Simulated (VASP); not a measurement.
H:

```
H
1.0
    -1.69153    1.69153    2.05847
     1.69153   -1.69153    2.05847
     1.69153    1.69153   -2.05847
H
2
Direct
  0.90986 0.90986 0.00000
  0.09014 0.09014 0.00000
```

```yaml
Program: VASP 6.6.1
Task: relaxation of cell and atoms
Functional: PBEsol
Potentials_or_basis: VASP PAW PBE potentials, release 64 (H)
Cutoff: 500 eV
k_mesh: 8 × 8 × 8
Occupations: gaussian, width 0.1 eV
Spin: no spin polarisation
```

At the start: pressure 0.9 GPa; volume 11.78 Å³/atom.

Task: How do energy, volume and symmetry change on relaxing?

Result: Over 3 steps the energy falls by 2.6 meV/atom and the volume is 11.81 Å³/atom (+0.3 %); space group I4/mmm (No. 139, to 0.1 Å) before and after.

Step by step:
| step | energy change (eV) | largest force (eV/Å) | pressure (GPa) | volume (Å³) |
| --- | --- | --- | --- | --- |
| 1 | 0.0000 | 0.6066 | 0.90 | 23.56 |
| 2 | 0.0310 | 1.3847 | -2.66 | 23.78 |
| 3 | -0.0052 | 0.0105 | -0.14 | 23.62 |

Final structure:
```
H
1.0
    -1.69135    1.69135    2.06407
     1.69135   -1.69135    2.06407
     1.69135    1.69135   -2.06407
H
2
Direct
  0.90795 0.90795 0.00000
  0.09205 0.09205 0.00000
```

Caveat: this functional lacks dispersion, which holds the molecules together, so the pressure and a relaxed volume are unreliable; the PAW data sets were made with another functional, which shifts forces and pressure a little.

Timing: the PBEsol cell relaxation behind this (2 atoms in its input) took 11 s (wall time) on one MPI rank of Intel Xeon 8481C. Command: `mpirun -np 1 vasp_std > vasp.out`. The host was shared with other jobs, which can slow a run.
